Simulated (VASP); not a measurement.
YCo2B2C, 6 atoms in the cell. Symmetry: I4/mmm, No. 139, tetragonal system. Conventional cell: a = 3.489 Å, b = 3.489 Å, c = 10.269 Å, α = 90.00°, β = 90.00°, γ = 90.00°. Y (site symmetry 4/mmm) has 4 C at 2.47 Å and 8 B at 2.89 Å and 8 Co at 3.10 Å within 3.3 Å. Within 2.7 Å of Co (site symmetry -4m2) lie 4 B at 2.04 Å and 4 Co at 2.47 Å. Within 2.1 Å of B (site symmetry 4mm) lie 1 C at 1.51 Å and 4 Co at 2.04 Å. C (site symmetry 4/mmm) has 2 B at 1.51 Å within 2.0 Å. 

* Program: VASP 6.6.1
* Task: single point
* Functional: PBEsol
* Potentials or basis: VASP PAW PBE potentials, release 64 (Y_sv, Co, B, C)
* Cutoff: 520 eV
* k mesh: 20 × 20 × 20
* Occupations: gaussian, width 0.15 eV
* Spin: no spin polarisation
* Dipole correction: no
* Further INCAR settings: ALGO = Normal; EDIFF = 1e-07; NBANDS = 28

Potentials or basis: VASP PAW PBE potentials, release 64 (Y_sv, Co, B, C).

The run is started by

```console
$ cat potpaw_PBE.64/Y_sv/POTCAR potpaw_PBE.64/Co/POTCAR potpaw_PBE.64/B/POTCAR potpaw_PBE.64/C/POTCAR > POTCAR
$ mpirun -np 1 vasp_std > vasp.out
```

Hardware: 1 thread of Intel Xeon 8259CL, with other jobs on the host.

Question: Estimate the wall time of this run.

Answer: Wall time 75 min on 1 thread of Intel Xeon 8259CL, with other jobs on the host, peak memory 1.3 GiB. Counts: scf iterations 19, k points 641.
